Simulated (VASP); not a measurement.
Here is a VASP 6.6.1 calculation.

The input INCAR:

```
SYSTEM = Te2W
  ALGO = Normal
  DIPOL = 0.5 0.5 0.425
  EDIFF = 1E-6
  ENCUT = 400
  GGA = PS
  GGA_COMPAT = .FALSE.
  IDIPOL = 3
  ISIF = 2
  ISMEAR = 0
  IVDW = 12
  LASPH = .TRUE.
  LCHARG = .FALSE.
  LDIPOL = .TRUE.
  LREAL = .FALSE.
  LWAVE = .FALSE.
  NBANDS = 20
  NELM = 120
  NELMDL = -8
  PREC = Accurate
  SIGMA = 0.04
```

The input KPOINTS:

```
k-points
0
G
  12 12 1
  0 0 0
```

File POSCAR:

```
Te2W
1.0
    3.4027435970      0.0000000000      0.0000000000
   -1.7013717985      2.9468623976      0.0000000000
    0.0000000000      0.0000000000     21.8400000000
Te W
2 1
Direct
    0.6666666667      0.3333333333      0.3404892874
    0.6666666667      0.3333333333      0.5092810701
    0.3333333333      0.6666666667      0.4248626070
```

Potentials or basis: VASP PAW PBE potentials, release 64 (Te, W_sv).

Launch:

```sh
$ cat potpaw_PBE.64/Te/POTCAR potpaw_PBE.64/W_sv/POTCAR > POTCAR
$ mpirun -np 1 vasp_std > vasp.out
```

**Question.** What does it give for the largest force?

**Answer.** 0.058 eV/Å.

**Question.** Predict the dispersion energy per atom.

**Answer.** -0.370 eV.

**Question.** Predict the band gap on the k mesh.

**Answer.** 1.27 eV (least direct gap 1.54 eV).

Forces on the atoms (eV/Å):
```
Te   0.000  0.000 -0.058
Te   0.000  0.000  0.046
W    0.000  0.000  0.013
```

Caveat: the PAW data sets were made with another functional, which shifts forces and pressure a little; spin-orbit coupling is left out, which moves the levels of the heavy elements.

Run time: the PBEsol+D3(BJ) single point behind this (3 atoms in its input) took 57 s (wall time) on one MPI rank of Intel Xeon Platinum 8488C (Sapphire Rapids). The host was shared, so the time is rough.
